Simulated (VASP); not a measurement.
Runs of VASP 6.6.1 on W2N. The structure is that of space group P-3m1 (No. 164), or close to it. The cells are those of the table. 

```tsv
cell	gap on the mesh (eV)	pressure (GPa)	largest force (eV/Å)
a = 2.690, b = 2.690, c = 16.056 Å, angles 90.0, 90.0, 120.0°, 9 atoms	none	76.5	2.62
a = 2.578, b = 2.578, c = 16.056 Å, angles 90.0, 90.0, 120.0°, 9 atoms	none	(a)	3.62
a = 2.578, b = 2.578, c = 17.452 Å, angles 90.0, 90.0, 120.0°, 9 atoms	none	74.1	2.18
a = 2.732, b = 2.732, c = 17.452 Å, angles 90.0, 90.0, 120.0°, 9 atoms	none	18.2	0.65
```

Alike in all rows: task single point; level PBEsol; potentials or basis VASP PAW PBE potentials, release 64 (W_sv, N); no spin polarisation; k mesh 18 × 18 × 4; cutoff (eV) 520; smearing gaussian 0.15 eV.

Problem. Estimate the missing entries.

Solution. (a) 132.5.

Caveats: the PAW data sets were made with another functional, which shifts forces and pressure a little; spin-orbit coupling is left out, which moves the levels of the heavy elements; the stress differs along the axes, from 63 to 103 GPa (at least some runs); the stress differs along the axes, from 126 to 145 GPa (at least some runs); the stress differs along the axes, from 42 to 90 GPa (at least some runs); the stress differs along the axes, from 12 to 21 GPa (at least some runs).

A k mesh can miss the band edges, and the runs leave out spin-orbit coupling on W.

A gap of «none» marks levels without a gap at the run's occupations.

Cost: 4 timed runs behind this (PBEsol single point; inputs of 9 atoms) needed 7.8 to 28 min of wall time each, on one MPI rank of various AMD EPYC and Intel Xeon processors. Launch command: `mpirun -np 1 vasp_std > vasp.out`. The hosts were shared with other jobs.
